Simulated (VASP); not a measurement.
# C2S (Fm-3m) in VASP: a series of runs, part 2 of 2

VASP 6.6.1. The steps go on from the part before.

**4. Relaxation of cell and atoms, PBE**

This run uses another cell than the first one, of 19.55 Å³/atom.

The input, INCAR:

```
  PREC = Accurate
  ENCUT = 600
  EDIFF = 1E-7
  ISMEAR = 0
  SIGMA = 0.1
  LREAL = F
  LASPH = T
  NELM = 120
  ALGO = Normal
  ISIF = 3
  LWAVE = F
  LCHARG = F
  GGA = PE
  IBRION = 2
  NSW = 90
  EDIFFG = -0.04
  GGA_COMPAT = F
  NELMIN = 4
```

The input, KPOINTS:

```
regular mesh
0
Gamma
  6 6 6
```

The input, POSCAR:

```
C2S
1.0
    0.0000000000      3.0837728500      3.0837728500
    3.0837728500      0.0000000000      3.0837728500
    3.0837728500      3.0837728500      0.0000000000
C S
2 1
Direct
    0.2500000000      0.2500000000      0.2500000000
    0.7500000000      0.7500000000      0.7500000000
    0.0000000000      0.0000000000      0.0000000000
```

Potentials or basis: VASP PAW PBE potentials, release 64 (C, S).

Command:

```sh
$ cat potpaw_PBE.64/C/POTCAR potpaw_PBE.64/S/POTCAR > POTCAR
$ mpirun -np 1 vasp_std > vasp.out
```

OUTCAR:

```text
PREC = Accurate
   ENCUT = 600
   EDIFF = 1E-7
   ISMEAR = 0
   LREAL = F
   LASPH = T
   NELM = 120
   ISIF = 3
   GGA = PE
   IBRION = 2
   NSW = 90
   EDIFFG = -0.04
   NELMIN = 4

 ion  position               nearest neighbor table
   1  0.250  0.250  0.250-
   2  0.750  0.750  0.750-
   3  0.000  0.000  0.000-

  LATTYP: Found a face centered cubic cell.
 ALAT       =     6.1675457000

  Lattice vectors:

 A1 = (   0.0000000000,   3.0837728500,   3.0837728500)
 A2 = (   3.0837728500,   0.0000000000,   3.0837728500)
 A3 = (   3.0837728500,   3.0837728500,   0.0000000000)

Analysis of symmetry for initial positions (statically):
=====================================================================
 Subroutine PRICEL returns:
 Original cell was already a primitive cell.

 Routine SETGRP: Setting up the symmetry group for a
 face centered cubic supercell.

 Subroutine GETGRP returns: Found 48 space group operations
 (whereof 48 operations were pure point group operations)
 out of a pool of 48 trial point group operations.

The static configuration has the point symmetry O_h .

Analysis of symmetry for dynamics (positions and initial velocities):
=====================================================================
 Subroutine PRICEL returns:
 Original cell was already a primitive cell.

 Routine SETGRP: Setting up the symmetry group for a
 face centered cubic supercell.

 Subroutine GETGRP returns: Found 48 space group operations
 (whereof 48 operations were pure point group operations)
 out of a pool of 48 trial point group operations.

The dynamic configuration has the point symmetry O_h .

 Subroutine INISYM returns: Found 48 space group operations
 (whereof 48 operations are pure point group operations),
 and found     1 'primitive' translations

[... 74 lines left out ...]
   ions per type =               2   1
   NGX,Y,Z   is equivalent  to a cutoff of  13.72, 13.72, 13.72 a.u.
   NGXF,Y,Z  is equivalent  to a cutoff of  27.45, 27.45, 27.45 a.u.
 SYSTEM =  unknown system
   PREC   = accura    normal or accurate (medium, high low for compatibility)
   ISTART =      0    job   : 0-new  1-cont  2-samecut
   ICHARG =      2    charge: 1-file 2-atom 10-const
   ISPIN  =      1    spin polarized calculation?
   LNONCOLLINEAR =      F non collinear calculations
   LSORBIT =      F    spin-orbit coupling
   LASPH  =      T    aspherical Exc in radial PAW
   ENCUT  =  600.0 eV  44.10 Ry    6.64 a.u.   8.71  8.71  8.71*2*pi/ulx,y,z
   NELM   =    120;   NELMIN=  4; NELMDL= -5     # of ELM steps
   EDIFF  = 0.1E-06   stopping-criterion for ELM
   LREAL  =      F    real-space projection
   EDIFFG = -.4E-01   stopping-criterion for IOM
   NSW    =     90    number of steps for IOM
   IBRION =      2    ionic relax: 0-MD 1-quasi-New 2-CG
   NFREE  =      1    steps in history (QN), initial steepest desc. (CG)
   ISIF   =      3    stress and relaxation
   ISYM   =      2    0-nonsym 1-usesym 2-fastsym
   POTIM  = 0.5000    time-step for ionic-motion
   TEBEG  =    0.0;   TEEND  =   0.0 temperature during run
   PSTRESS=    0.0 pullay stress
   NELECT =      14.0000    total number of electrons
   NUPDOWN=      -1.0000    fix difference up-down
   EMIN   =  10.00;   EMAX   =-10.00  energy-range for DOS
   EFERMI =   0.00;   METHOD = LEGACY
   ISMEAR =     0;   SIGMA  =   0.10  broadening in eV -4-tet -1-fermi 0-gaus
   EFERMI_NEDOS =   21; number of points for ismear=-14 and -15
   IALGO  =     38    algorithm
   IMIX   =      4    mixing-type and parameters
     AMIX     =   0.40;   BMIX     =  1.00
     AMIX_MAG =   1.60;   BMIX_MAG =  1.00
  volume/ion in A,a.u.               =      19.55       131.93
  Fermi-wavevector in a.u.,A,eV,Ry     =   1.015528  1.919069 14.031642  1.031297
  Thomas-Fermi vector in A             =   2.148819
   LORBIT       =      0    0 simple, 1 ext, 2 COOP (PROOUT), +10 PAW based schemes
   GGA     = PE    functional components
   LHFCALC =     F    Hartree Fock is set to
   AEXX    =    0.0000 exact exchange contribution
   IVDW    =     0    specifies the selected vdW correction
   LEPSILON=     F    determine dielectric tensor
   LRPA    =     F    only Hartree local field effects (RPA)
 conjugate gradient relaxation of ions
 non-spin polarized calculation
 Gauss-broadening in eV      SIGMA  =   0.10
  energy-cutoff  :      600.00
  volume of cell :       58.65
 maximum number of plane-waves:      1980
   NGX = 17   NGY = 17   NGZ = 17

--------------------------------------- Ionic step        1  -------------------------------------------

 number of electron      14.0000000 magnetization

 Free energy of the ion-electron system (eV)
  ---------------------------------------------------
  ext. energy  EPLUGINS =         0.00000000
  ---------------------------------------------------
  free energy    TOTEN  =       -10.09059407 eV

  energy without entropy =      -10.07037972  energy(sigma->0) =      -10.08048690

 E-fermi :   1.2104     XC(G=0):  -8.6834

 val. band max:        1.1918930715   @ k =   0.5000   0.3333   0.1667
 cond. band min:       1.2972329317   @ k =   0.3333   0.1667   0.0000
 fundamental gap:      0.1053398602
 Fermi energy:         1.2104235069
[... 942 lines left out ...]
--------------------------------------- Ionic step        8  -------------------------------------------

 number of electron      14.0000000 magnetization

 Free energy of the ion-electron system (eV)
  ---------------------------------------------------
  ext. energy  EPLUGINS =         0.00000000
  ---------------------------------------------------
  free energy    TOTEN  =       -13.16491387 eV

  energy without entropy =      -13.16015174  energy(sigma->0) =      -13.16253281

 E-fermi :   8.8562     XC(G=0): -11.9196

 val. band max:        8.8027013488   @ k =  -0.3333   0.3333   0.0000
 cond. band min:       8.9005370089   @ k =   0.1667   0.0000   0.0000
 fundamental gap:      0.0978356601
 Fermi energy:         8.8562147600
[... 252 lines left out ...]
  FREE ENERGIE OF THE ION-ELECTRON SYSTEM (eV)
  ---------------------------------------------------
  free  energy   TOTEN  =       -13.1649138742 eV

  energy  without entropy=      -13.1601517444  energy(sigma->0) =      -13.16253281

 reached required accuracy - stopping structural energy minimisation
```

CONTCAR:

```text
C2S
   1.00000000000000
     0.0000000000000000    2.4308660637772692    2.4308660637772692
     2.4308660637772692   -0.0000000000000000    2.4308660637772692
     2.4308660637772692    2.4308660637772692    0.0000000000000000
  C               S
     2     1
Direct
     0.2500000000000000    0.2500000000000000    0.2500000000000000
     0.7500000000000000    0.7500000000000000    0.7500000000000000
     0.0000000000000000    0.0000000000000000    0.0000000000000000

  0.00000000E+00  0.00000000E+00  0.00000000E+00
  0.00000000E+00  0.00000000E+00  0.00000000E+00
  0.00000000E+00  0.00000000E+00  0.00000000E+00
```

It took 2 min on 1 thread of AMD EPYC (Zen 3), shared host; peak memory 0.18 GiB.

Results:

```
Free energy                           : -13.1649 eV
Relaxed volume                        : 9.58 Å³/atom
Relaxed cell                          : a = 3.438 Å, b = 3.438 Å, c = 3.438 Å, α = 60.00°, β = 60.00°, γ = 60.00°
Space group after relaxing (to 0.1 Å) : Fm-3m (No. 225)
Pressure after relaxing               : 0.2 GPa
Band gap on the k mesh                : zero (bands 7 and 8 overlap by 5.90 eV)
```

Final structure:
```cif
data_structure
_symmetry_space_group_name_H-M 'P 1'
_symmetry_Int_Tables_number 1
_cell_length_a 3.4378
_cell_length_b 3.4378
_cell_length_c 3.4378
_cell_angle_alpha 60.000
_cell_angle_beta 60.000
_cell_angle_gamma 60.000
_cell_volume 28.73
loop_
_atom_site_label
_atom_site_type_symbol
_atom_site_fract_x
_atom_site_fract_y
_atom_site_fract_z
_atom_site_occupancy
C1 C 0.25000 0.25000 0.25000 1
C2 C 0.75000 0.75000 0.75000 1
S1 S 0.00000 0.00000 0.00000 1
```

Caveat: the volume moved by over 15 % at a fixed basis, so the end points are rough.

**5. Overview**

```tsv
task	cell	k mesh	gap on the mesh (eV)	pressure (GPa)	relaxed volume (Å³/atom)
relaxation of cell and atoms	relaxed from a = 3.438 Å, angles 60.0°, 3 atoms	16 × 16 × 16	none	0.0	9.67
single point	a = 3.450 Å, angles 60.0°, 3 atoms	16 × 16 × 16	none	0.0	-
relaxation of cell and atoms	relaxed from a = 4.361 Å, angles 60.0°, 3 atoms	6 × 6 × 6	none	0.2	9.58
```

Alike in all rows: level PBE; potentials or basis VASP PAW PBE potentials, release 64 (C, S); no spin polarisation; cutoff (eV) 600; smearing gaussian 0.1 eV.

Caveats: the volume moved by over 15 % at a fixed basis, so the end points are rough (at least some runs).

Absolute energies hang on the potentials; compare differences alone.

The gap in the log of VASP goes by the Fermi energy; the results here count the filled bands.